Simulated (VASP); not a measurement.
Set up this calculation in VASP 6.6.1, as the native input.

* Task: relaxation of the atoms
* Functional: PBE
* Potentials or basis: VASP PAW PBE potentials, release 64 (Ti_sv)
* Cutoff: 520 eV
* k mesh: 4 × 4 × 1
* Occupations: gaussian, width 0.1 eV
* Spin: no spin polarisation
* Dipole correction: yes
* Atoms held fixed (from 0): [0, 1, 2, 3]
* Further INCAR settings: ALGO = Normal; EDIFF = 1e-06; IBRION = 2; EDIFFG = -0.03; NSW = 90

The structure of Ti lies in POSCAR:

```
Ti
1.0
    5.8152957309      0.0000000000      0.0000000000
   -2.9076478655      5.0361938335      0.0000000000
    0.0000000000      0.0000000000     20.7481690814
Ti
12
Selective dynamics
Direct
    0.3333333333      0.1666666667      0.3855761908  F F F
    0.3333333333      0.6666666667      0.3855761908  F F F
    0.8333333333      0.1666666667      0.3855761908  F F F
    0.8333333333      0.6666666667      0.3855761908  F F F
    0.6666666667      0.3333333333      0.5000000000  T T T
    0.6666666667      0.8333333333      0.5000000000  T T T
    0.1666666667      0.3333333333      0.5000000000  T T T
    0.1666666667      0.8333333333      0.5000000000  T T T
    0.0000000000      0.5000000000      0.6144238092  T T T
    0.0000000000      0.0000000000      0.6144238092  T T T
    0.5000000000      0.5000000000      0.6144238092  T T T
    0.5000000000      0.0000000000      0.6144238092  T T T
```

The input as run:

INCAR

```
SYSTEM = Ti
ALGO     = Normal         ! electronic algorithm
DIPOL    = 0.5 0.5 0.500
EDIFF    = 1E-6           ! SCF threshold, eV
EDIFFG   = -0.03          ! ionic threshold
ENCUT    = 520            ! plane-wave cutoff, eV
GGA      = PE             ! functional
IBRION   = 2              ! ionic algorithm
IDIPOL   = 3            
ISIF     = 2              ! what is computed and relaxed
ISMEAR   = 0              ! smearing method
KPAR     = 2            
LASPH    = .True.         ! aspherical terms in the spheres
LCHARG   = .False.        ! write CHGCAR
LDIPOL   = .True.       
LREAL    = .False.        ! projectors in reciprocal space
LWAVE    = .False.        ! write WAVECAR
NELM     = 60             ! most SCF steps
NSW      = 90             ! ionic steps
PREC     = Accurate       ! precision mode
SIGMA    = 0.1            ! smearing width, eV
```

KPOINTS

```
k-points
0
Gamma
  4 4 1
  0 0 0
```

Potentials or basis: VASP PAW PBE potentials, release 64 (Ti_sv).

Run with:

```sh
$ cat potpaw_PBE.64/Ti_sv/POTCAR > POTCAR
$ mpirun -np 2 vasp_std > vasp.out
```

It gave:

```yaml
Energy_gained_by_relaxing: 22.2 meV/atom
Ionic_steps: 8
Band_gap_on_the_k_mesh: zero (bands 72 and 73 overlap by 0.67 eV)
```

It took 53 min on 2 MPI ranks on Intel(R) Xeon(R) Platinum 8259CL CPU @ 2.50GHz (Skylake/Cascade Lake) (shared host), peak memory 0.86 GiB a rank.
